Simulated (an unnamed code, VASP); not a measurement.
## Tl2ZnGaC6N6: VASP beside the unnamed code

Contents of INCAR:

```
PREC = Accurate
ENCUT = 520
EDIFF = 1E-6
ISMEAR = 0
SIGMA = 0.1
LREAL = Auto
LASPH = T
NELM = 100
ALGO = Normal
ISIF = 2
LWAVE = F
LCHARG = F
GGA = PE
NBANDS = 66
```

File KPOINTS:

```
Automatic mesh
0
Gamma
  4 4 4
```

The input POSCAR:

```
Tl2ZnGaC6N6
1.0
    0.0000000000      5.0720000000      5.0720000000
    5.0720000000      0.0000000000      5.0720000000
    5.0720000000      5.0720000000      0.0000000000
Zn Tl Ga C N
1 2 1 6 6
Direct
    0.0000000000      0.0000000000      0.0000000000
    0.2500000000      0.2500000000      0.2500000000
    0.7500000000      0.7500000000      0.7500000000
    0.5000000000      0.5000000000      0.5000000000
    0.8110212900      0.1889787100      0.1889787100
    0.1889787100      0.8110212900      0.1889787100
    0.1889787100      0.1889787100      0.8110212900
    0.1889787100      0.8110212900      0.8110212900
    0.8110212900      0.1889787100      0.8110212900
    0.8110212900      0.8110212900      0.1889787100
    0.6956821800      0.3043178200      0.3043178200
    0.3043178200      0.6956821800      0.3043178200
    0.3043178200      0.3043178200      0.6956821800
    0.3043178200      0.6956821800      0.6956821800
    0.6956821800      0.3043178200      0.6956821800
    0.6956821800      0.6956821800      0.3043178200
```

Input for the unnamed code:

```yaml
crystal:
  lattice:
    - [0.0, 5.072, 5.072]
    - [5.072, 0.0, 5.072]
    - [5.072, 5.072, 0.0]
  atoms:
    - { symbol: Zn, position: [0.0, 0.0, 0.0] }
    - { symbol: Tl, position: [0.25, 0.25, 0.25] }
    - { symbol: Tl, position: [0.75, 0.75, 0.75] }
    - { symbol: Ga, position: [0.5, 0.5, 0.5] }
    - { symbol: C, position: [0.81102129, 0.18897871, 0.18897871] }
    - { symbol: C, position: [0.18897871, 0.81102129, 0.18897871] }
    - { symbol: C, position: [0.18897871, 0.18897871, 0.81102129] }
    - { symbol: C, position: [0.18897871, 0.81102129, 0.81102129] }
    - { symbol: C, position: [0.81102129, 0.18897871, 0.81102129] }
    - { symbol: C, position: [0.81102129, 0.81102129, 0.18897871] }
    - { symbol: "N", position: [0.69568218, 0.30431782, 0.30431782] }
    - { symbol: "N", position: [0.30431782, 0.69568218, 0.30431782] }
    - { symbol: "N", position: [0.30431782, 0.30431782, 0.69568218] }
    - { symbol: "N", position: [0.30431782, 0.69568218, 0.69568218] }
    - { symbol: "N", position: [0.69568218, 0.30431782, 0.69568218] }
    - { symbol: "N", position: [0.69568218, 0.69568218, 0.30431782] }
basis:
  ecutwfc: 420
kpoints:
  mp_grid: { grid: [4, 4, 4] }
hamiltonian:
  xc: pbe
scf:
  occupations: { method: gaussian, width: 0.1 }
  lower_state_search: "off"
output:
  forces: true
  stress: true
  eigenvalues: true
```

Alike in both runs: task single point; functional PBE; k mesh 4 × 4 × 4; occupations gaussian, width 0.1 eV; no spin polarisation.

```csv
,VASP,unnamed code
version,VASP 6.6.1,unnamed code
potentials or method,"VASP PAW PBE potentials, release 64 (Zn, Tl_d, Ga_d, C, N)","scalar-relativistic, plane waves, PAW"
plane-wave cutoff (eV),520,420
valence electrons in the cell,105,105
```

The unnamed code gave:

* gap on the k mesh at the Fermi level (eV): none
* pressure (GPa): 12.9
* rms of the force components (eV/Å): 1.154

Which values does VASP return?

gap on the k mesh at the Fermi level (eV): none; pressure (GPa): 13.3; rms of the force components (eV/Å): 1.035.

Atom by atom the forces differ by 0.179 eV/Å (rms over components). A gap of «none» marks a metal or a gap that the smearing closes. The functional is the same, so the differences come from potentials, cutoffs and numerics.

Neither program's run includes spin-orbit coupling.

Run times:

- unnamed code: 24 s of wall time on 1 thread of an Intel Xeon at 2.5 GHz (Skylake/Cascade Lake), started by `dft run input.yaml --threads 1 --pin off --max-ram 2560MiB --backend cpu --events-out ev --progress --plain --runs-dir out`.

Each time is that of a single run on a host shared with other jobs, which can slow it. A time includes anything else that the run computed. The unnamed code was a development build. These times show the scale of the cost.
